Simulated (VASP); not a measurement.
# Zr: single point with PBEsol

Zr:

```
Zr
1.0
     3.18384    0.00000    0.00000
    -1.59192    2.75728    0.00000
     0.00000    0.00000    5.11805
Zr
2
Direct
  0.33333 0.66667 0.25000
  0.66667 0.33333 0.75000
```

```yaml
Program: VASP 6.6.1
Task: single point
Functional: PBEsol
Potentials_or_basis: VASP PAW PBE potentials, release 64 (Zr_sv)
Cutoff: 520 eV
k_mesh: 18 × 18 × 10
Occupations: fermi-dirac, width 0.08 eV
Spin: no spin polarisation
Dipole_correction: no
Further_INCAR_settings: ALGO = Normal; EDIFF = 1e-06; NBANDS = 19
```

The pressure is 0.1 GPa and the band gap on the k mesh is zero (bands 12 and 13 overlap by 1.22 eV).

Levels at points of the mesh, in eV from the Fermi level:
| k point | band 8 | band 9 | band 10 | band 11 | band 12 | band 13 | band 14 | band 15 | band 16 | band 17 |
| --- | --- | --- | --- | --- | --- | --- | --- | --- | --- | --- |
| (0.00, 0.00, 0.00) | -26.12 | -5.72 | -3.12 | 0.90 | 0.90 | 0.96 | 1.27 | 1.61 | 1.61 | 2.29 |
| (0.50, 0.00, 0.00) | -26.25 | -2.68 | -2.55 | -2.25 | -0.08 | 0.60 | 0.79 | 1.50 | 5.20 | 5.54 |
| (0.00, 0.00, 0.50) | -26.20 | -3.98 | -3.98 | 0.02 | 0.02 | 0.81 | 0.81 | 0.81 | 0.81 | 4.13 |
| (0.50, 0.00, 0.50) | -26.38 | -2.97 | -2.97 | -1.13 | -1.13 | 1.80 | 1.80 | 2.33 | 2.33 | 5.43 |

Run time: 2.4 min on 1 thread of Oxide Virtual Turin-like Processor, on a shared host, peak memory 0.24 GiB.

Caveat: the PAW data sets were made with another functional, which shifts forces and pressure a little.
